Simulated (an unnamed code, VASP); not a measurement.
# One calculation of Eu2CoSi3, two programs

The input INCAR:

```
SYSTEM = Eu2CoSi3
  ALGO = Normal
  EDIFF = 1E-6
  ENCUT = 520
  GGA = PE
  ISIF = 2
  ISMEAR = -1
  ISPIN = 2
  LASPH = .TRUE.
  LCHARG = .TRUE.
  LELF = .TRUE.
  LMAXMIX = 6
  LORBIT = 11
  LREAL = .FALSE.
  LVHAR = .TRUE.
  LWAVE = .FALSE.
  MAGMOM = 7 7 2 0 0 0
  NBANDS = 40
  NELM = 150
  PREC = Accurate
  SIGMA = 0.05
```

Contents of KPOINTS:

```
k-points
0
G
  8 8 3
  0 0 0
```

File POSCAR:

```
Eu2CoSi3
1.0
    3.9252732847      0.0000000000      0.0000000000
   -1.9626366423      3.3993863813      0.0000000000
    0.0000000000      0.0000000000      8.5950854147
Eu Co Si
2 1 3
Direct
    0.6666666667      0.3333333333      0.2602240000
    0.6666666667      0.3333333333      0.7397760000
    0.0000000000      0.0000000000      0.5000000000
    0.3333333333      0.6666666667      0.0000000000
    0.3333333333      0.6666666667      0.5000000000
    0.0000000000      0.0000000000      0.0000000000
```

input.yaml

```yaml
crystal:
  lattice:
    - [3.9252732847, 0.0, 0.0]
    - [-1.9626366423, 3.3993863813, 0.0]
    - [0.0, 0.0, 8.5950854147]
  atoms:
    - { symbol: Eu, position: [0.6666666667, 0.3333333333, 0.260224], spin: 7.0 }
    - { symbol: Eu, position: [0.6666666667, 0.3333333333, 0.739776], spin: 7.0 }
    - { symbol: Co, position: [0.0, 0.0, 0.5], spin: 2.0 }
    - { symbol: Si, position: [0.3333333333, 0.6666666667, 0.0] }
    - { symbol: Si, position: [0.3333333333, 0.6666666667, 0.5] }
    - { symbol: Si, position: [0.0, 0.0, 0.0] }
hamiltonian:
  xc: pbe
  pseudopotentials: { kind: paw }
magnetization:
  spin_polarized: true
kpoints:
  mp_grid: { grid: [8, 8, 3] }
scf:
  occupations: { method: fermi_dirac, width: 0.05 }
output:
  forces: true
  stress: true
  eigenvalues: true
  write_density: true
  write_potential: true
  elf: true
  volumetric_format: npy
```

Alike in both runs: task single point; functional PBE; k mesh 8 × 8 × 3; occupations fermi-dirac, width 0.05 eV; collinear spin.

|  | VASP | unnamed code |
| --- | --- | --- |
| version | VASP 6.6.1 | unnamed code |
| potentials or method | VASP PAW PBE potentials, release 64 (Eu, Co, Si) | unnamed-code PAW |
| plane-wave cutoff (eV) | 520 | 420 |
| valence electrons in the cell | 55 | 63 |

The unnamed code gave:

```
gap on the k mesh at the Fermi level (eV)                     : none
pressure (GPa)                                                : 4.7
traceless stress, the component that is largest in VASP (GPa) : -2.11
rms of the force components (eV/Å)                            : 0.048
net moment per atom (μB)                                      : 2.24
size of the moment on the site where the two differ most (μB) : 6.58
```

Question: What did VASP give for the same quantities?

Answer: gap on the k mesh at the Fermi level (eV): none; pressure (GPa): 4.5; traceless stress, the component that is largest in VASP (GPa): -2.14; rms of the force components (eV/Å): 0.048; net moment per atom (μB): 2.24; size of the moment on the site where the two differ most (μB): 6.42.

Site moments also hang on the region over which each program counts them. Atom by atom the forces differ by 0.000 eV/Å (rms over components). A gap of «none» marks a metal or a gap that the smearing closes. VASP's potentials hold 55 valence electrons a cell and the unnamed code's 63, so a difference there can come from the potentials and not from the codes.

Spin-orbit coupling is off throughout.

How long it took:

|  | VASP | unnamed code |
| --- | --- | --- |
| wall time | not given | 23 s |
| run on | 1 core | 2 threads |
| processor | Intel Xeon 6975P-C (Granite Rapids) | Arm Neoverse V2 |
| launch command | `mpirun -np 1 vasp_std > vasp.out` | `dft run input.yaml --threads 2 --pin off --max-ram 5120MiB --backend cpu --events-out ev --progress --plain --runs-dir out` |

Each run was timed once on a shared host, so it is rough. A time includes anything else that the run computed. The unnamed code was a development build. These times show the scale of the cost.
